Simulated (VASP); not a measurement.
Write the native input for VASP 6.6.1 that does the following.

```
Task                   : relaxation of cell and atoms
Functional             : PBE
Potentials or basis    : VASP PAW PBE potentials, release 64 (Ge_d, As)
Cutoff                 : 500 eV
k mesh                 : 6 × 6 × 4
Occupations            : gaussian, width 0.2 eV
Spin                   : no spin polarisation
Dipole correction      : no
Further INCAR settings : ALGO = Normal; EDIFF = 1e-07; IBRION = 2; EDIFFG = -0.08; NSW = 36; ISIF = 3
```

The structure of Ge2As lies in POSCAR:

```
Ge2As
1.0
    3.8054460400      0.0000000000      0.0000000000
   -1.9027230200      3.2956129500      0.0000000000
    0.0000000000      0.0000000000      5.6426529300
Ge As
2 1
Direct
    0.3333333300      0.6666666700      0.5000000000
    0.6666666700      0.3333333300      0.5000000000
    0.0000000000      0.0000000000      0.0000000000
```

The cell was generated, and may not be a known phase.

The input as run:

INCAR

```
  ALGO = Normal
  EDIFF = 1E-7
  EDIFFG = -0.08
  ENCUT = 500
  GGA = PE
  GGA_COMPAT = F
  IBRION = 2
  ISIF = 3
  ISMEAR = 0
  LASPH = T
  LCHARG = F
  LREAL = F
  LWAVE = F
  NELM = 120
  NELMIN = 4
  NSW = 36
  PREC = Accurate
  SIGMA = 0.2
```

KPOINTS

```
k-points
0
Gamma
  6 6 4
```

Potentials or basis: VASP PAW PBE potentials, release 64 (Ge_d, As).

Launch:

```bash
$ cat potpaw_PBE.64/Ge_d/POTCAR potpaw_PBE.64/As/POTCAR > POTCAR
$ mpirun -np 1 vasp_std > vasp.out
```

Results of the run:

| Property | Result |
| --- | --- |
| Relaxed volume | 19.50 Å³/atom |
| Relaxed cell | a = 4.649 Å, b = 4.649 Å, c = 3.125 Å, α = 90.00°, β = 90.00°, γ = 120.00° |
| Space group after relaxing (to 0.1 Å) | P6/mmm (No. 191) |
| Energy gained by relaxing | 755.0 meV/atom |
| Ionic steps | 9 |
| Pressure after relaxing | -0.3 GPa |
| Band gap on the k mesh | zero (an odd number of electrons rules out a gap without spin polarisation) |

Caveat: the volume moved by over 15 % at a fixed basis, so the end points are rough; an odd number of electrons without spin polarisation forces a metal; a magnetic or distorted state may lie lower.

It took 3.2 min on 1 thread of Intel Xeon 8481C, on a shared host, peak memory 0.2 GiB.
